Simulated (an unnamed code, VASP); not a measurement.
# One calculation of WSe2, two programs

The input INCAR:

```
PREC = Accurate
ENCUT = 500
EDIFF = 1E-6
ISMEAR = 0
SIGMA = 0.05
LREAL = False
LASPH = True
NELM = 120
ALGO = Normal
ISIF = 2
LWAVE = False
LCHARG = False
GGA = CA
NBANDS = 20
GGA_COMPAT = False
```

The input KPOINTS:

```
regular mesh
0
Gamma
  9 9 2
```

POSCAR

```
WSe2
1.0
    3.2905780679      0.0000000000      0.0000000000
   -1.6452890339      2.8497241999      0.0000000000
    0.0000000000      0.0000000000     16.6603124568
W Se
1 2
Direct
    0.0000000000      0.0000000000     -0.0010313462
    0.3333333333      0.6666666667      0.1011284861
    0.3333333333      0.6666666667      0.9012724293
```

Input for the unnamed code:

```yaml
crystal:
  lattice:
    - [3.2905780679, 0.0, 0.0]
    - [-1.6452890339, 2.8497241999, 0.0]
    - [0.0, 0.0, 16.6603124568]
  atoms:
    - { symbol: W, position: [0.0, 0.0, -0.0010313462] }
    - { symbol: Se, position: [0.3333333333, 0.6666666667, 0.1011284861] }
    - { symbol: Se, position: [0.3333333333, 0.6666666667, 0.9012724293] }
basis:
  ecutwfc: 420
kpoints:
  mp_grid: { grid: [9, 9, 2] }
hamiltonian:
  xc: lda
  pseudopotentials: { kind: paw, paw: { folder: soft_1 } }
scf:
  occupations: { method: gaussian, width: 0.05 }
output:
  forces: true
  stress: true
  eigenvalues: true
```

Change from the starting cell: mode 9 frozen in at -0.020 Å, equal normal strain along x and y +0.0133.

Alike in both runs: task single point; functional LDA; k mesh 9 × 9 × 2; occupations gaussian, width 0.05 eV; no spin polarisation.

|  | VASP | unnamed code |
| --- | --- | --- |
| version | VASP 6.6.1 | unnamed code |
| potentials or method | VASP PAW LDA potentials, release 64 (W_sv, Se), cutoff 500 eV | scalar-relativistic, plane waves, PAW |
| valence electrons in the cell | 26 | 46 |

The unnamed code gave:

* gap on the k mesh at the Fermi level (eV): 1.60
* least direct gap on the mesh (eV): 1.60
* rms of the force components (eV/Å): 0.453

Task: What did VASP give for the same quantities?

Result: gap on the k mesh at the Fermi level (eV): 1.61; least direct gap on the mesh (eV): 1.61; rms of the force components (eV/Å): 0.447.

LDA's correlation is that of Perdew and Zunger in VASP and of Perdew and Wang (1992) in the unnamed code. Atom by atom the forces differ by 0.046 eV/Å (rms over components). VASP's potentials hold 26 valence electrons a cell and the unnamed code's 46, so a difference there can come from the potentials and not from the codes.

Spin-orbit coupling is off throughout.

Cost of the runs:

- unnamed code: 16 s of wall time on 1 thread of an Arm Neoverse N1, started by `dft run input.yaml --threads 1 --pin off --max-ram 2048MiB --backend cpu --events-out ev --progress --plain --runs-dir out`.

Each run was timed once on a host shared with other jobs, which can slow it. A time includes anything else that the run computed. The unnamed code was a development build.
